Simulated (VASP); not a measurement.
# Os (Im-3m) in VASP: single point with HSE06

Aim: the single point of Os with HSE06.

Program: VASP 6.6.1. These are calculated values, not measurements. Logs are shortened: lines on timing, memory, paths and dates and some standing lists are left out, and cuts for length are marked.

**1. The cell of the first run**

It takes space group Im-3m (No. 229, cubic). Conventional cell: a = 2.998 Å, b = 2.998 Å, c = 2.998 Å, α = 90.00°, β = 90.00°, γ = 90.00°. Within 3.4 Å of Os (site symmetry m-3m) lie 14 Os at 2.60 to 3.00 Å.

This isn't the form of Os at room conditions, which is hcp.

**2. Single point, HSE06 (13.48 Å³/atom)**

The input, POSCAR:

```
Os
1.0
   -1.4992096336      1.4992096336      1.4992096336
    1.4992096336     -1.4992096336      1.4992096336
    1.4992096336      1.4992096336     -1.4992096336
Os
1
Direct
    0.0000000000      0.0000000000      0.0000000000
```

The input, INCAR.step1:

```
SYSTEM = Os
ALGO = Normal
EDIFF = 1E-5
ENCUT = 520
GGA = PE
GGA_COMPAT = .FALSE.
ISIF = 2
ISMEAR = 0
LASPH = .TRUE.
LCHARG = .FALSE.
LREAL = .FALSE.
LWAVE = .TRUE.
NBANDS = 10
NELM = 120
PREC = Accurate
SIGMA = 0.05
```

The input, INCAR.step2:

```
SYSTEM = Os
ALGO = Normal
EDIFF = 1E-6
ENCUT = 520
GGA = PE
GGA_COMPAT = .FALSE.
HFSCREEN = 0.2079
ISIF = 2
ISMEAR = 0
ISTART = 1
LASPH = .TRUE.
LCHARG = .FALSE.
LHFCALC = .TRUE.
LREAL = .FALSE.
LWAVE = .FALSE.
NBANDS = 10
NELM = 120
PREC = Accurate
PRECFOCK = Normal
SIGMA = 0.05
```

The input, KPOINTS:

```
k-points
0
G
  10 10 10
  0 0 0
```

Potentials or basis: VASP PAW PBE potentials, release 64 (Os).

Run with:

```bash
> cat potpaw_PBE.64/Os/POTCAR > POTCAR
> cp INCAR.step1 INCAR
> mpirun -np 1 vasp_std > vasp.out
> cp INCAR.step2 INCAR
> mpirun -np 1 vasp_std > vasp.out
```

OUTCAR:

```text
SYSTEM = Os
   EDIFF = 1E-6
   ENCUT = 520
   GGA = PE
   HFSCREEN = 0.2079
   ISIF = 2
   ISMEAR = 0
   ISTART = 1
   LASPH = .TRUE.
   LHFCALC = .TRUE.
   LREAL = .FALSE.
   NELM = 120
   PREC = Accurate
   PRECFOCK = Normal

 ion  position               nearest neighbor table
   1  0.000  0.000  0.000-

  LATTYP: Found a body centered cubic cell.
 ALAT       =     2.9984192672

  Lattice vectors:

 A1 = (  -1.4992096336,   1.4992096336,   1.4992096336)
 A2 = (   1.4992096336,  -1.4992096336,   1.4992096336)
 A3 = (   1.4992096336,   1.4992096336,  -1.4992096336)

Analysis of symmetry for initial positions (statically):
=====================================================================
 Subroutine PRICEL returns:
 Original cell was already a primitive cell.

 Routine SETGRP: Setting up the symmetry group for a
 body centered cubic supercell.

 Subroutine GETGRP returns: Found 48 space group operations
 (whereof 48 operations were pure point group operations)
 out of a pool of 48 trial point group operations.

The static configuration has the point symmetry O_h .

Analysis of symmetry for dynamics (positions and initial velocities):
=====================================================================
 Subroutine PRICEL returns:
 Original cell was already a primitive cell.

 Routine SETGRP: Setting up the symmetry group for a
 body centered cubic supercell.

 Subroutine GETGRP returns: Found 48 space group operations
 (whereof 48 operations were pure point group operations)
 out of a pool of 48 trial point group operations.

The dynamic configuration has the point symmetry O_h .

 Subroutine INISYM returns: Found 48 space group operations
 (whereof 48 operations are pure point group operations),
 and found     1 'primitive' translations

----------------------------------------------------------------------------------------

                                     Primitive cell

  volume of cell :      13.4787

  direct lattice vectors                    reciprocal lattice vectors
    -1.499209634  1.499209634  1.499209634     0.000000000  0.333509063  0.333509063
     1.499209634 -1.499209634  1.499209634     0.333509063  0.000000000  0.333509063
     1.499209634  1.499209634 -1.499209634     0.333509063  0.333509063  0.000000000

  length of vectors
     2.596707257  2.596707257  2.596707257     0.471653040  0.471653040  0.471653040

  position of ions in fractional coordinates (direct lattice)
[... 91 lines left out ...]
   EFERMI =   0.00;   METHOD = LEGACY
   ISMEAR =     0;   SIGMA  =   0.05  broadening in eV -4-tet -1-fermi 0-gaus
   EFERMI_NEDOS =   21; number of points for ismear=-14 and -15
   IALGO  =     38    algorithm
   IMIX   =      1    mixing-type and parameters
     AMIX     =   0.40;   BMIX     =  1.00
     AMIX_MAG =   1.60;   BMIX_MAG =  1.00
  volume/ion in A,a.u.               =      13.48        90.96
  Fermi-wavevector in a.u.,A,eV,Ry     =   1.375802  2.599888 25.753515  1.892830
  Thomas-Fermi vector in A             =   2.501104
   LORBIT       =      0    0 simple, 1 ext, 2 COOP (PROOUT), +10 PAW based schemes
   GGA     = PE    functional components
   LHFCALC =     T    Hartree Fock is set to
   PRECFOCK=normal    Normal, Fast or Accurate (Low or Medium for compatibility)
   ENCUT4O =  -1.0   cutoff for four orbital integrals eV
   NKREDX  =     1    reduce k-point grid by
   NKREDY  =     1    reduce k-point grid by
   NKREDZ  =     1    reduce k-point grid by
   AEXX    =    0.2500 exact exchange contribution
   HFSCREEN=    0.2079 screening length (either q_TF or 0.3 A-1)
   HFSCREENC=   0.2079 screening length for correlation (either q_TF or 0.3 A-1)
   ENCUTFOCK=  -1.0 apply spherical cutoff to Coloumb kernel
   IVDW    =     0    specifies the selected vdW correction
   LEPSILON=     F    determine dielectric tensor
   LRPA    =     F    only Hartree local field effects (RPA)
 non-spin polarized calculation
 Gauss-broadening in eV      SIGMA  =   0.05
  energy-cutoff  :      520.00
  volume of cell :       13.48
 maximum number of plane-waves:       374
  NGX = 16; NGY = 16; NGZ = 16

 number of electron       8.0000000 magnetization

 Free energy of the ion-electron system (eV)
  ---------------------------------------------------
  ext. energy  EPLUGINS =         0.00000000
  ---------------------------------------------------
  free energy    TOTEN  =       -11.91954437 eV

  energy without entropy =      -11.91832398  energy(sigma->0) =      -11.91893417

 E-fermi :  10.1088     XC(G=0): -11.5707

 val. band max:       10.0537158626   @ k =   0.1000   0.0000   0.0000
 cond. band min:      10.1140998523   @ k =  -0.3000   0.3000   0.1000
 fundamental gap:      0.0603839896
 Fermi energy:        10.1088159927

 k-point     1 :       0.0000    0.0000    0.0000
  band No.  band energies     occupation
      1      -2.7724      2.00000
      2       5.6271      2.00000
      3       5.6271      2.00000
      4       5.6271      2.00000
      5       9.9879      1.99937
      6       9.9879      1.99937
      7      27.4929      0.00000
      8      27.4929      0.00000
      9      27.4929      0.00000
     10      40.8472      0.00000
[... 287 lines left out ...]
 k-point    24 :      -0.3000    0.3000    0.1000
  band No.  band energies     occupation
      1       1.0256      2.00000
      2       4.4393      2.00000
      3       5.4595      2.00000
      4       8.3289      2.00000
      5      10.1141      0.88120
      6      11.4109      0.00000
      7      25.7124      0.00000
      8      28.3091      0.00000
      9      33.3087      0.00000
     10      35.1666      0.00000

 [... further k-points ...]

------------------------ aborting loop because EDIFF is reached ----------------------------------------

  FORCE on cell =-STRESS in cart. coord.  units (eV):
  Direction    XX          YY          ZZ          XY          YZ          ZX
  --------------------------------------------------------------------------------------
  -------------------------------------------------------------------------------------
  Total        2.3907543      2.3907543      2.3907543      0.0000000      0.0000000      0.0000000
  in kB      284.1832262    284.1832262    284.1832262      0.0000000      0.0000000      0.0000000
  external PRESSURE =     284.1832262 kB  Pullay stress =       0.0000000 kB

 VOLUME and BASIS-vectors are now :
 -----------------------------------------------------------------------------
  energy-cutoff  :      520.00
  volume of cell :       13.48
      direct lattice vectors                 reciprocal lattice vectors
    -1.499209634  1.499209634  1.499209634     0.000000000  0.333509063  0.333509063
     1.499209634 -1.499209634  1.499209634     0.333509063  0.000000000  0.333509063
     1.499209634  1.499209634 -1.499209634     0.333509063  0.333509063  0.000000000

 POSITION                                       TOTAL-FORCE (eV/Angst)
 -----------------------------------------------------------------------------------
      0.00000      0.00000      0.00000        -0.000000     -0.000000      0.000000
 -----------------------------------------------------------------------------------
    total drift:                                0.000000      0.000002     -0.000005

  FREE ENERGIE OF THE ION-ELECTRON SYSTEM (eV)
  ---------------------------------------------------
  free  energy   TOTEN  =       -11.9195443653 eV

  energy  without entropy=      -11.9183239820  energy(sigma->0) =      -11.91893417
```

OUTCAR.step1:

```text
SYSTEM = Os
   EDIFF = 1E-5
   ENCUT = 520
   GGA = PE
   ISIF = 2
   ISMEAR = 0
   LASPH = .TRUE.
[... 528 lines left out ...]
 POSITION                                       TOTAL-FORCE (eV/Angst)
 -----------------------------------------------------------------------------------
      0.00000      0.00000      0.00000        -0.000000     -0.000000      0.000000
 -----------------------------------------------------------------------------------
    total drift:                                0.000000     -0.000000      0.000000

  FREE ENERGIE OF THE ION-ELECTRON SYSTEM (eV)
  ---------------------------------------------------
  free  energy   TOTEN  =       -10.2116399760 eV

  energy  without entropy=      -10.2100806820  energy(sigma->0) =      -10.21086033
```

OSZICAR.step1:

```text
N       E                     dE             d eps       ncg     rms          rms(c)
DAV:   1     0.373848465761E+02    0.37385E+02   -0.42025E+03   940   0.749E+02
DAV:   2    -0.979719307214E+01   -0.47182E+02   -0.44311E+02   970   0.205E+02
DAV:   3    -0.107881131660E+02   -0.99092E+00   -0.98628E+00  1110   0.275E+01
DAV:   4    -0.107903721419E+02   -0.22590E-02   -0.22584E-02  1036   0.147E+00
DAV:   5    -0.107903799974E+02   -0.78555E-05   -0.78545E-05  1044   0.770E-02    0.196E+01
DAV:   6    -0.103614137637E+02    0.42897E+00   -0.39505E-01  1126   0.488E+00    0.985E+00
DAV:   7    -0.102151948433E+02    0.14622E+00   -0.35956E-01  1168   0.443E+00    0.666E-01
DAV:   8    -0.102116251790E+02    0.35697E-02   -0.41640E-03  1000   0.647E-01    0.134E-01
DAV:   9    -0.102116477122E+02   -0.22533E-04   -0.29141E-05  1070   0.437E-02    0.185E-02
DAV:  10    -0.102116399760E+02    0.77362E-05   -0.20347E-06   554   0.209E-02
   1 F= -.10211640E+02 E0= -.10210860E+02  d E =-.155929E-02
```

It took 1.6 h on 1 thread of Intel Xeon 8259CL, shared host; peak memory 0.26 GiB.

What came out:

```yaml
Free_energy: -11.9195 eV
Pressure: 28.4 GPa
Band_gap_on_the_k_mesh: zero (bands 4 and 5 overlap by 5.33 eV)
```

Levels at points of the mesh, in eV from the Fermi level:
| k point | band 1 | band 2 | band 3 | band 4 | band 5 | band 6 | band 7 | band 8 |
| --- | --- | --- | --- | --- | --- | --- | --- | --- |
| (0.00, 0.00, 0.00) | -12.88 | -4.48 | -4.48 | -4.48 | -0.12 | -0.12 | 17.38 | 17.38 |
| (0.50, 0.00, 0.00) | -9.54 | -6.97 | -0.49 | -0.33 | 1.07 | 4.03 | 11.03 | 13.45 |
| (0.50, 0.50, 0.50) | -9.15 | -9.15 | 2.98 | 2.98 | 2.98 | 8.98 | 8.98 | 8.98 |

Caveat: the cell stands under pressure; the PAW data sets were made with another functional, which shifts forces and pressure a little; spin-orbit coupling is left out, which moves the levels of the heavy elements.

The gap in the log of VASP goes by the Fermi energy; the results here count the filled bands.